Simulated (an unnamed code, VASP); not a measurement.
This is a calculation of TiNi for VASP 6.6.1.

INCAR

```
SYSTEM = TiNi
PREC = Accurate ; ENCUT = 520
EDIFF = 1E-7 ; ISMEAR = -1
SIGMA = 0.05 ; LREAL = .False.
LASPH = .True. ; NELM = 150
ALGO = Normal ; ISIF = 2
LWAVE = .False. ; LCHARG = .False.
ISPIN = 2 ; MAGMOM = 1 1
LORBIT = 11 ; LMAXMIX = 4
GGA = PS ; NBANDS = 22
```

File KPOINTS:

```
Automatic mesh
0
Gamma
  10 10 8
  0 0 0
```

File POSCAR:

```
TiNi
1.0
    2.7174413528      0.0000000000      0.0000000000
    0.0000000000      2.7174413528      0.0000000000
    0.0000000000      0.0000000000      3.5573729670
Ni Ti
1 1
Direct
    0.0000000000      0.0000000000      0.0000000000
    0.5000000000      0.5000000000      0.5000000000
```

Potentials or basis: VASP PAW PBE potentials, release 64 (Ni, Ti_sv).

The run is started by

```console
$ cat potpaw_PBE.64/Ni/POTCAR potpaw_PBE.64/Ti_sv/POTCAR > POTCAR
$ mpirun -np 1 vasp_std > vasp.out
```

Question: Translate it to the unnamed code. Potentials there: all-electron LAPW, scalar-relativistic.

Answer: As run (the cutoff follows the program's own potentials):

Contents of input.yaml:

```yaml
crystal:
  lattice:
    - [2.7174413528, 0.0, 0.0]
    - [0.0, 2.7174413528, 0.0]
    - [0.0, 0.0, 3.557372967]
  atoms:
    - { symbol: Ni, position: [0.0, 0.0, 0.0], spin: 1.0 }
    - { symbol: Ti, position: [0.5, 0.5, 0.5], spin: 1.0 }
kpoints:
  mp_grid: { grid: [10, 10, 8] }
scf:
  occupations: { method: fermi_dirac, width: 0.05 }
hamiltonian:
  xc: pbesol
  pseudopotentials: { kind: all_electron, lapw: { basis_error: 0.0005 } }
magnetization:
  spin_polarized: true
output:
  forces: true
  stress: true
  eigenvalues: true
```

Potentials or basis: all-electron LAPW, scalar-relativistic.

Launch:

```bash
$ dft run input.yaml --threads 2 --pin off --max-ram 6144MiB --backend cpu --events-out ev --progress --plain --runs-dir out
```

Both were run:

|  | VASP | unnamed code | unnamed code less VASP |
| --- | --- | --- | --- |
| gap on the k mesh at the Fermi level (eV) | none | none | - |
| pressure (GPa) | -3.2 | -3.2 | +0.05 |
| traceless stress, the component that is largest in VASP (GPa) | -1.55 | -1.41 | +0.143 |
| net moment per atom (μB) | 0.00 | 0.00 | 0.000 |

VASP's potentials were made for PBE, not for PBEsol. A gap of «none» marks a metal or a gap that the smearing closes. The unnamed code ran all-electron here, and VASP with PAW potentials.

Cost of the runs:

|  | VASP | unnamed code |
| --- | --- | --- |
| wall time | not given | 40 s |
| run on | 1 core | 2 threads |
| processor | Intel Xeon Platinum 8175M (Skylake/Cascade Lake) | Arm Neoverse V1 |
| launch command | `mpirun -np 1 vasp_std > vasp.out` | `dft run input.yaml --threads 2 --pin off --max-ram 6144MiB --backend cpu --events-out ev --progress --plain --runs-dir out` |

Each run was timed once on a shared host, so it is rough. A time includes anything else that the run computed. The unnamed code was a development build. These times show the scale of the cost.
